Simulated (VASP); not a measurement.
**InMo17S35 (a cell with a defect): single point with PBE**

InMo17S35 (a cell with a defect):

```
Mo S In
1.0
     9.36699    0.00000    0.00000
    -4.68349    8.11205    0.00000
     0.00000    0.00000   12.08270
Mo S In
17 35 1
Direct
  0.22189 0.11092 0.25076
  0.10528 0.21745 0.75315
  0.22216 0.44392 0.25106
  0.09338 0.55064 0.75688
  0.22205 0.77696 0.25057
  0.10953 0.88373 0.74955
  0.55541 0.11089 0.25026
  0.44497 0.21853 0.75240
  0.55509 0.44402 0.25104
  0.55526 0.77718 0.25080
  0.44613 0.89680 0.75192
  0.88950 0.11135 0.25071
  0.78322 0.22482 0.75187
  0.88917 0.44376 0.25060
  0.78266 0.54948 0.74943
  0.88861 0.77737 0.25110
  0.78196 0.89284 0.74860
  0.22084 0.10959 0.62247
  0.11143 0.22259 0.38076
  0.22026 0.10690 0.87906
  0.11158 0.22305 0.12143
  0.11159 0.55467 0.38045
  0.21349 0.44434 0.86824
  0.11169 0.55413 0.12149
  0.22484 0.77276 0.62197
  0.11112 0.88854 0.37994
  0.22355 0.77821 0.88155
  0.11088 0.88869 0.12208
  0.55961 0.11455 0.62431
  0.44426 0.22146 0.37962
  0.55814 0.11313 0.88151
  0.44392 0.22187 0.12182
  0.56760 0.43278 0.61178
  0.44347 0.55485 0.38088
  0.55851 0.44285 0.87918
  0.44384 0.55488 0.12205
  0.56316 0.80079 0.61074
  0.44429 0.88885 0.37938
  0.55743 0.78570 0.88200
  0.44391 0.88832 0.12184
  0.89558 0.11913 0.61942
  0.77738 0.22151 0.37941
  0.88909 0.10721 0.88080
  0.77806 0.22177 0.12190
  0.89510 0.44032 0.61646
  0.77781 0.55454 0.37972
  0.88254 0.44178 0.88707
  0.77736 0.55501 0.12228
  0.88621 0.77573 0.62142
  0.77782 0.88916 0.37981
  0.88535 0.77603 0.87701
  0.77803 0.88863 0.12210
  0.44018 0.55349 0.72800
```

| Quantity | Value |
| --- | --- |
| Program | VASP 6.6.1 |
| Task | single point |
| Functional | PBE |
| Potentials or basis | VASP PAW PBE potentials, release 64 (Mo_sv, S, In_d) |
| Cutoff | 400 eV |
| k mesh | 1 × 1 × 1 |
| Occupations | fermi-dirac, width 0.01 eV |
| Spin | no spin polarisation |
| Dipole correction | no |
| Charge | 1 |
| Further INCAR settings | LREAL = Auto; ALGO = Normal; EDIFF = 1e-06; NBANDS = 262; NELECT = 460.0 |

The largest force is 1.218 eV/Å.

Forces in eV/Å, atoms in the order of the input:
```
Mo   0.006 -0.004 -0.018
Mo  -0.025  0.330  0.030
Mo   0.003  0.002 -0.013
Mo   0.175 -0.194  0.057
Mo   0.002  0.006 -0.020
Mo   0.079 -0.003 -0.040
Mo  -0.012 -0.007 -0.023
Mo   0.000  0.047  0.008
Mo  -0.007  0.010 -0.014
Mo   0.005 -0.006 -0.016
Mo   0.035 -0.001  0.004
Mo  -0.002 -0.002 -0.019
Mo  -0.008 -0.008 -0.011
Mo  -0.002 -0.002 -0.019
Mo  -0.006  0.091 -0.036
Mo  -0.003 -0.001 -0.014
Mo   0.088 -0.099 -0.044
S   -0.058  0.034  0.039
S   -0.006  0.005 -0.023
S   -0.041  0.020 -0.070
S   -0.007  0.006 -0.005
S    0.001 -0.009 -0.025
S   -0.037  0.014  1.218
S    0.004 -0.011 -0.005
S    0.052 -0.093  0.042
S    0.007  0.005 -0.030
S    0.027 -0.048 -0.049
S    0.005  0.006 -0.001
S   -0.031  0.014  0.038
S    0.002 -0.003 -0.029
S   -0.034 -0.005 -0.028
S   -0.003  0.001 -0.010
S    0.054  0.050 -0.023
S   -0.005 -0.003 -0.022
S   -0.078  0.121 -0.139
S   -0.001 -0.002  0.002
S    0.035  0.008 -0.038
S    0.000  0.006 -0.033
S    0.033 -0.110 -0.101
S   -0.001  0.000 -0.009
S    0.030  0.019  0.076
S   -0.006 -0.005 -0.027
S    0.023 -0.079 -0.124
S   -0.001 -0.004 -0.011
S    0.027 -0.002  0.050
S    0.004 -0.005 -0.030
S   -0.089  0.011 -0.059
S   -0.003 -0.001 -0.001
S    0.079  0.045 -0.048
S   -0.004  0.006 -0.031
S    0.066  0.051 -0.026
S    0.000  0.002 -0.003
In  -0.369 -0.206 -0.278
```

Levels at points of the mesh, in eV from the Fermi level:
```tsv
k point	band 226	band 227	band 228	band 229	band 230	band 231	band 232	band 233	band 234	band 235
(0.00, 0.00, 0.00)	-0.66	-0.55	-0.55	-0.18	-0.08	0.08	0.14	0.64	1.29	1.30
```

It took 14 min on 1 thread of Intel Xeon 8259CL, with other jobs on the host, peak memory 0.67 GiB.

Caveat: the k points lie up to 0.77 Å⁻¹ apart; the cell carries a net charge on a neutralising background, which shifts energy and pressure; the cell is charged against a uniform background, so pressure and absolute levels hang on convention; spin-orbit coupling is left out, which moves the levels of the heavy elements.
